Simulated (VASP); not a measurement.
Set up this calculation in VASP 6.6.1, as the native input.

* Task: single point
* Functional: PBE
* Potentials or basis: VASP PAW PBE potentials, release 64 (Ge_d, Se, Pb_d)
* Cutoff: 520 eV
* k mesh: 2 × 2 × 2
* Occupations: fermi-dirac, width 0.069 eV
* Spin: no spin polarisation
* Dipole correction: no
* Further INCAR settings: LREAL = Auto; ALGO = Normal; EDIFF = 1e-06; NBANDS = 94

The structure of GePbSe2 lies in POSCAR:

```
GePbSe2
1.0
    8.3899613141      0.0000000000      0.0000000000
    0.0000000000      8.3899613141      0.0000000000
    0.0000000000      0.0000000000      5.9453812521
Ge Se Pb
4 8 4
Direct
    0.0055350672      0.0047388776     -0.0067832488
   -0.0143106739      0.4903127495     -0.0389453578
    0.5051347487     -0.0104600006      0.0678356833
    0.4891519575      0.4823571705      0.0123053505
    0.0165467986      0.0016242030      0.4676201377
    0.2439858688      0.2536242922      0.0327479419
    0.0035136038      0.4831313099      0.5039569160
    0.2440759764      0.7715244156      0.0221016945
    0.4931982217      0.0089105298      0.5025018369
    0.7402359519      0.2515887644      0.0313207837
    0.5116663640      0.5018236488      0.4810366028
    0.7563545006      0.7702837663     -0.0089471134
    0.2543829370      0.2477037643      0.4836108700
    0.2467744394      0.7487315811      0.5106893690
    0.7434984223      0.2514239245      0.4859129932
    0.7567728577      0.7475238282      0.4953988441
```

These files were run (other wordings do the same):

INCAR

```
  PREC = Accurate
  ENCUT = 520
  EDIFF = 1E-6
  ISMEAR = -1
  SIGMA = 0.069
  LREAL = Auto
  LASPH = T
  NELM = 100
  ALGO = Normal
  ISIF = 2
  LWAVE = F
  LCHARG = T
  GGA = PE
  LELF = T
  LVHAR = T
  NBANDS = 94
```

KPOINTS

```
Automatic mesh
0
Gamma
  2 2 2
```

Potentials or basis: VASP PAW PBE potentials, release 64 (Ge_d, Se, Pb_d).

The run is started by

```sh
$ cat potpaw_PBE.64/Ge_d/POTCAR potpaw_PBE.64/Se/POTCAR potpaw_PBE.64/Pb_d/POTCAR > POTCAR
$ mpirun -np 1 vasp_std > vasp.out
```

It gave:

| Property | Result |
| --- | --- |
| Pressure | 3.1 GPa |
| Largest force | 1.435 eV/Å |
| Band gap on the k mesh | 0.25 eV |

Caveat: the k points lie up to 0.53 Å⁻¹ apart; the atoms stand as in a frame of molecular dynamics; spin-orbit coupling is left out, which moves the levels of the heavy elements; forces of over 1 eV/Å act on the atoms, so gaps and moduli don't describe the material at rest.

It took 5.2 min on 1 thread of Intel(R) Xeon(R) 6975P-C (Granite Rapids) (shared host), peak memory 0.56 GiB.
